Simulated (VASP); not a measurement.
# K2S (Fm-3m) in VASP: a series of runs, part 3 of 3

VASP 6.6.1. The steps go on from the part before.

## 4. Single point, PBEsol (volume scaled by 0.94)

INCAR

```
ALGO     = Normal         # electronic algorithm
EDIFF    = 1E-6           # SCF threshold, eV
ENCUT    = 500            # plane-wave cutoff, eV
GGA      = PS             # functional
GGA_COMPAT= F            
ISIF     = 2              # what is computed and relaxed
ISMEAR   = -1             # smearing method
LASPH    = T              # aspherical terms in the spheres
LCHARG   = F              # write CHGCAR
LREAL    = F              # projectors in reciprocal space
LWAVE    = F              # write WAVECAR
NBANDS   = 19             # bands
NELM     = 120            # most SCF steps
PREC     = Accurate       # precision mode
SIGMA    = 0.05           # smearing width, eV
```

KPOINTS

```
k-points
0
Gamma
  6 6 6
```

POSCAR

```
K2S
1.0
    0.0000000000      3.6312664021      3.6312664021
    3.6312664021      0.0000000000      3.6312664021
    3.6312664021      3.6312664021      0.0000000000
K S
2 1
Direct
    0.2500000000      0.2500000000      0.2500000000
    0.7500000000      0.7500000000      0.7500000000
    0.0000000000      0.0000000000      0.0000000000
```

Potentials or basis: VASP PAW PBE potentials, release 64 (K_sv, S).

Command:

```
$ cat potpaw_PBE.64/K_sv/POTCAR potpaw_PBE.64/S/POTCAR > POTCAR
$ mpirun -np 1 vasp_std > vasp.out
```

OUTCAR:

```text
EDIFF = 1E-6
   ENCUT = 500
   GGA = PS
   ISIF = 2
   ISMEAR = -1
   LASPH = T
   LREAL = F
   NELM = 120
   PREC = Accurate

 ion  position               nearest neighbor table
   1  0.250  0.250  0.250-   3 3.14   3 3.14   3 3.14   3 3.14   2 3.63   2 3.63   2 3.63   2 3.63
                             2 3.63   2 3.63
   2  0.750  0.750  0.750-   3 3.14   3 3.14   3 3.14   3 3.14   1 3.63   1 3.63   1 3.63   1 3.63
                             1 3.63   1 3.63
   3  0.000  0.000  0.000-   1 3.14   2 3.14   2 3.14   2 3.14   2 3.14   1 3.14   1 3.14   1 3.14
[... 537 lines left out ...]

  FORCE on cell =-STRESS in cart. coord.  units (eV):
  Direction    XX          YY          ZZ          XY          YZ          ZX
  --------------------------------------------------------------------------------------
  -------------------------------------------------------------------------------------
  Total        0.4236569      0.4236569      0.4236569     -0.0000000      0.0000000      0.0000000
  in kB        7.0879481      7.0879481      7.0879481     -0.0000000      0.0000000      0.0000000
  external PRESSURE =       7.0879481 kB  Pullay stress =       0.0000000 kB

 VOLUME and BASIS-vectors are now :
 -----------------------------------------------------------------------------
  energy-cutoff  :      500.00
  volume of cell :       95.76
      direct lattice vectors                 reciprocal lattice vectors
     0.000000000  3.631266402  3.631266402    -0.137693010  0.137693010  0.137693010
     3.631266402  0.000000000  3.631266402     0.137693010 -0.137693010  0.137693010
     3.631266402  3.631266402  0.000000000     0.137693010  0.137693010 -0.137693010

 POSITION                                       TOTAL-FORCE (eV/Angst)
 -----------------------------------------------------------------------------------
      1.81563      1.81563      1.81563         0.000000      0.000000      0.000000
      5.44690      5.44690      5.44690        -0.000000     -0.000000     -0.000000
      0.00000      0.00000      0.00000         0.000000      0.000000      0.000000
 -----------------------------------------------------------------------------------
    total drift:                               -0.000000     -0.000000      0.000000

  FREE ENERGIE OF THE ION-ELECTRON SYSTEM (eV)
  ---------------------------------------------------
  free  energy   TOTEN  =        -9.8560944716 eV

  energy  without entropy=       -9.8560944716  energy(sigma->0) =       -9.85609447
```

OSZICAR:

```text
N       E                     dE             d eps       ncg     rms          rms(c)
DAV:   1     0.155033386443E+03    0.15503E+03   -0.10648E+04   608   0.106E+03
DAV:   2     0.171879784088E+01   -0.15331E+03   -0.14888E+03   675   0.304E+02
DAV:   3    -0.108615165579E+02   -0.12580E+02   -0.12539E+02  1055   0.666E+01
DAV:   4    -0.111717279048E+02   -0.31021E+00   -0.31004E+00   885   0.995E+00
DAV:   5    -0.111850685270E+02   -0.13341E-01   -0.13340E-01   962   0.140E+00    0.550E+00
DAV:   6    -0.993142451688E+01    0.12536E+01   -0.33930E+00   756   0.747E+00    0.513E+00
DAV:   7    -0.984973830822E+01    0.81686E-01   -0.86949E-01   818   0.318E+00    0.360E+00
DAV:   8    -0.987010693840E+01   -0.20369E-01   -0.26880E-01   683   0.215E+00    0.116E+00
DAV:   9    -0.985220264055E+01    0.17904E-01   -0.10300E-01   686   0.101E+00    0.436E-01
DAV:  10    -0.985695913877E+01   -0.47565E-02   -0.13445E-02   683   0.462E-01    0.226E-01
DAV:  11    -0.985595854905E+01    0.10006E-02   -0.59229E-03   713   0.256E-01    0.116E-01
DAV:  12    -0.985601930679E+01   -0.60758E-04   -0.12834E-03   777   0.112E-01    0.113E-01
DAV:  13    -0.985609232266E+01   -0.73016E-04   -0.32627E-04   680   0.631E-02    0.186E-02
DAV:  14    -0.985609391401E+01   -0.15914E-05   -0.16805E-05   591   0.162E-02    0.738E-03
DAV:  15    -0.985609447162E+01   -0.55761E-06   -0.23561E-06   746   0.531E-03
   1 F= -.98560945E+01 E0= -.98560945E+01  d E =-.109200E-10
```

stdout:

```text
POSCAR found type information on POSCAR K S
 POSCAR found :  2 types and       3 ions
 scaLAPACK will be used
 -----------------------------------------------------------------------------
|                                                                             |
|                                                                             |
|     You enforced a specific xc type in the INCAR file but a different       |
|     I HOPE YOU KNOW WHAT YOU ARE DOING!                                     |
|                                                                             |
 -----------------------------------------------------------------------------

 LDA part: xc-table for (Slater+PW92), standard interpolation
 POSCAR, INCAR and KPOINTS ok, starting setup
 FFT: planning ... GRIDC
 FFT: planning ... GRID_SOFT
 FFT: planning ... GRID
 WAVECAR not read
 entering main loop
```

It took 49 s on 1 thread of Intel Xeon 8259CL, shared host; peak memory 0.24 GiB.

Results:

| Quantity | Value |
| --- | --- |
| Free energy | -9.8561 eV |
| Pressure | 0.7 GPa |
| Band gap on the k mesh | 2.42 eV, indirect (least direct gap 2.68 eV) |

Levels at points of the mesh, in eV from the valence-band top:
```csv
k point,band 10,band 11,band 12,band 13,band 14,band 15
"(0.00, 0.00, 0.00)",-0.26,-0.26,-0.26,2.42,5.41,5.41
"(0.50, 0.00, 0.00)",-0.67,-0.10,-0.10,4.73,5.20,5.84
"(0.50, 0.50, 0.00)",-0.83,0.00,0.00,3.42,5.33,6.63
```

Caveat: the cell differs from its parent crystal (volume scaled by 0.94); the PAW data sets were made with another functional, which shifts forces and pressure a little. A k mesh can miss the band edges.

## 5. Single point, PBEsol

This run uses another cell than the first one, of 33.96 Å³/atom, 1.020 times its volume.

INCAR

```
SYSTEM = K2S
  ALGO = Normal
  EDIFF = 1E-6
  ENCUT = 500
  GGA = PS
  GGA_COMPAT = .False.
  ISIF = 2
  ISMEAR = -1
  LASPH = .True.
  LCHARG = .True.
  LELF = .True.
  LREAL = .False.
  LVHAR = .True.
  LWAVE = .False.
  NBANDS = 19
  NELM = 120
  PREC = Accurate
  SIGMA = 0.05
```

KPOINTS

```
k-points
0
Gamma
  6 6 6
  0 0 0
```

POSCAR

```
K2S
1.0
    0.0000000000      3.7069394613      3.7069394613
    3.7069394613      0.0000000000      3.7069394613
    3.7069394613      3.7069394613      0.0000000000
K S
2 1
Direct
    0.2500000000      0.2500000000      0.2500000000
    0.7500000000      0.7500000000      0.7500000000
    0.0000000000      0.0000000000      0.0000000000
```

Command:

```
$ cat potpaw_PBE.64/K_sv/POTCAR potpaw_PBE.64/S/POTCAR > POTCAR
$ mpirun -np 1 vasp_std > vasp.out
```

It took 60 s on 1 thread of Intel Xeon 8259CL, shared host; peak memory 0.24 GiB.

It converged, with:

```
Free energy            : -9.8592 eV
Pressure               : -0.5 GPa
Band gap on the k mesh : 2.27 eV, indirect (least direct gap 2.47 eV)
```

Levels at points of the mesh, in eV from the valence-band top:
```
           k point  band 8  band 9  band 10  band 11  band 12  band 13  band 14  band 15  band 16  band 17
(0.00, 0.00, 0.00)  -12.46   -9.59    -0.20    -0.20    -0.20     2.27     5.41     5.41     7.44     7.44
(0.50, 0.00, 0.00)  -12.58   -9.38    -0.63    -0.07    -0.07     4.62     4.92     5.76     5.76     7.57
(0.50, 0.50, 0.00)  -12.39   -9.34    -0.76     0.00     0.00     3.42     5.22     6.53     6.57     7.55
```

Caveat: the PAW data sets were made with another functional, which shifts forces and pressure a little. A hybrid or GW would open this gap; PBEsol tends to underestimate it.

## 6. Single point, PBEsol (volume scaled by 1.06)

INCAR

```
SYSTEM = K2S
PREC     = Accurate       ! precision mode
ENCUT    = 500            ! plane-wave cutoff, eV
EDIFF    = 1E-6           ! SCF threshold, eV
ISMEAR   = -1             ! smearing method
SIGMA    = 0.05           ! smearing width, eV
LREAL    = .False.        ! projectors in reciprocal space
LASPH    = .True.         ! aspherical terms in the spheres
NELM     = 120            ! most SCF steps
ALGO     = Normal         ! electronic algorithm
ISIF     = 2              ! what is computed and relaxed
LWAVE    = .False.        ! write WAVECAR
LCHARG   = .False.        ! write CHGCAR
GGA      = PS             ! functional
NBANDS   = 19             ! bands
GGA_COMPAT= .False.
```

KPOINTS

```
Automatic mesh
0
Gamma
  6 6 6
  0 0 0
```

POSCAR

```
K2S
1.0
    0.0000000000      3.7796430067      3.7796430067
    3.7796430067      0.0000000000      3.7796430067
    3.7796430067      3.7796430067      0.0000000000
K S
2 1
Direct
    0.2500000000      0.2500000000      0.2500000000
    0.7500000000      0.7500000000      0.7500000000
    0.0000000000      0.0000000000      0.0000000000
```

Potentials or basis: VASP PAW PBE potentials, release 64 (K_sv, S).

Command:

```
$ cat potpaw_PBE.64/K_sv/POTCAR potpaw_PBE.64/S/POTCAR > POTCAR
$ mpirun -np 1 vasp_std > vasp.out
```

Wall time 59 s (1 thread of Intel Xeon 8259CL, shared host); peak memory 0.24 GiB.

It converged, with:

```yaml
Free_energy: -9.8214 eV
Pressure: -1.4 GPa
Band_gap_on_the_k_mesh: 2.13 eV, indirect (least direct gap 2.28 eV)
```

Levels at points of the mesh, in eV from the valence-band top:
| k point | band 10 | band 11 | band 12 | band 13 | band 14 | band 15 |
| --- | --- | --- | --- | --- | --- | --- |
| (0.00, 0.00, 0.00) | -0.15 | -0.15 | -0.15 | 2.13 | 5.40 | 5.40 |
| (0.50, 0.00, 0.00) | -0.60 | -0.04 | -0.04 | 4.51 | 4.66 | 5.67 |
| (0.50, 0.50, 0.00) | -0.70 | 0.00 | 0.00 | 3.40 | 5.11 | 6.24 |

Caveat: the cell differs from its parent crystal (volume scaled by 1.06); the PAW data sets were made with another functional, which shifts forces and pressure a little.

## 7. The runs side by side

| level | cell | gap on the mesh (eV) | pressure (GPa) |
| --- | --- | --- | --- |
| PBE | a = 5.207 Å, angles 60.0°, 3 atoms | 2.42 | 0.8 |
| PBE | a = 5.242 Å, angles 60.0°, 3 atoms | 2.37 | 0.4 |
| PBEsol | a = 5.135 Å, angles 60.0°, 3 atoms | 2.42 | 0.7 |
| PBEsol | a = 5.242 Å, angles 60.0°, 3 atoms | 2.27 | -0.5 |
| PBEsol | a = 5.345 Å, angles 60.0°, 3 atoms | 2.13 | -1.4 |

Alike in all rows: task single point; potentials or basis VASP PAW PBE potentials, release 64 (K_sv, S); no spin polarisation; k mesh 6 × 6 × 6; cutoff (eV) 500; smearing fermi-dirac 0.05 eV.

Caveats: the PAW data sets were made with another functional, which shifts forces and pressure a little (some runs).

Absolute energies hang on the potentials; compare differences alone.
